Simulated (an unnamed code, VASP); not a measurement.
**WSeS: VASP beside the unnamed code**

The input INCAR:

```
PREC = Accurate
ENCUT = 400
EDIFF = 1E-6
ISMEAR = 0
SIGMA = 0.04
LREAL = F
LASPH = T
NELM = 120
ALGO = Normal
ISIF = 2
LWAVE = F
LCHARG = F
LDIPOL = T
IDIPOL = 3
DIPOL = 0.5 0.5 0.625
GGA = PS
IVDW = 12
NBANDS = 20
GGA_COMPAT = F
NELMDL = -8
```

The input KPOINTS:

```
Automatic mesh
0
Gamma
  12 12 1
```

Contents of POSCAR:

```
WSeS
1.0
    3.1813364734      0.0000000000      0.0000000000
   -1.5906682367      2.7551182039      0.0000000000
    0.0000000000      0.0000000000     24.7600000000
S W Se
1 1 1
Direct
    0.0000000000      0.0000000000      0.5606985904
    0.3333333333      0.6666666667      0.6226874428
    0.0000000000      0.0000000000      0.6918644435
```

Input for the unnamed code:

```yaml
crystal:
  lattice:
    - [3.1813364734, 0.0, 0.0]
    - [-1.5906682367, 2.7551182039, 0.0]
    - [0.0, 0.0, 24.76]
  atoms:
    - { symbol: S, position: [0.0, 0.0, 0.5606985904] }
    - { symbol: W, position: [0.3333333333, 0.6666666667, 0.6226874428] }
    - { symbol: Se, position: [0.0, 0.0, 0.6918644435] }
basis:
  ecutwfc: 420
kpoints:
  mp_grid: { grid: [12, 12, 1] }
hamiltonian:
  xc: pbesol
  dispersion: d3bj
  pseudopotentials: { kind: paw, paw: { folder: soft_1 } }
scf:
  occupations: { method: gaussian, width: 0.04 }
  n_extra_bands: 7
  max_iter: 160
output:
  forces: true
  eigenvalues: true
  write_density: true
  write_potential: true
  elf: true
  volumetric_format: npy
efield:
  axis: 3
  dipole_correction: true
```

Alike in both runs: task single point; functional PBEsol; dispersion D3(BJ); k mesh 12 × 12 × 1; occupations gaussian, width 0.04 eV; no spin polarisation.

|  | VASP | unnamed code |
| --- | --- | --- |
| version | VASP 6.6.1 | unnamed code |
| potentials or method | VASP PAW PBE potentials, release 64 (S, W_sv, Se), cutoff 400 eV | scalar-relativistic, plane waves, PAW |
| valence electrons in the cell | 26 | 36 |

The unnamed code gave:

* gap on the k mesh at the Fermi level (eV): 1.80
* least direct gap on the mesh (eV): 1.94
* rms of the force components (eV/Å): 0.044

Question: Estimate VASP's values.

Answer: gap on the k mesh at the Fermi level (eV): 1.80; least direct gap on the mesh (eV): 1.94; rms of the force components (eV/Å): 0.050.

VASP's potentials were made for PBE, not for PBEsol, and the unnamed code warns of the same on its side. Atom by atom the forces differ by 0.027 eV/Å (rms over components). VASP's potentials hold 26 valence electrons a cell and the unnamed code's 36, so a difference there can come from the potentials and not from the codes. The unnamed code's warnings: xc potential rough in thin density.

Spin-orbit coupling is off throughout.

Cost of the runs:

- unnamed code: 16 s of wall time on 2 threads of an Intel Xeon Platinum 8259CL (Skylake/Cascade Lake), started by `dft run input.yaml --threads 2 --pin off --max-ram 5120MiB --backend cpu --events-out ev --progress --plain --runs-dir out`.

Each time is that of a single run on a host shared with other jobs, which can slow it. A run may also have computed things that aren't shown. The unnamed code was a development build.
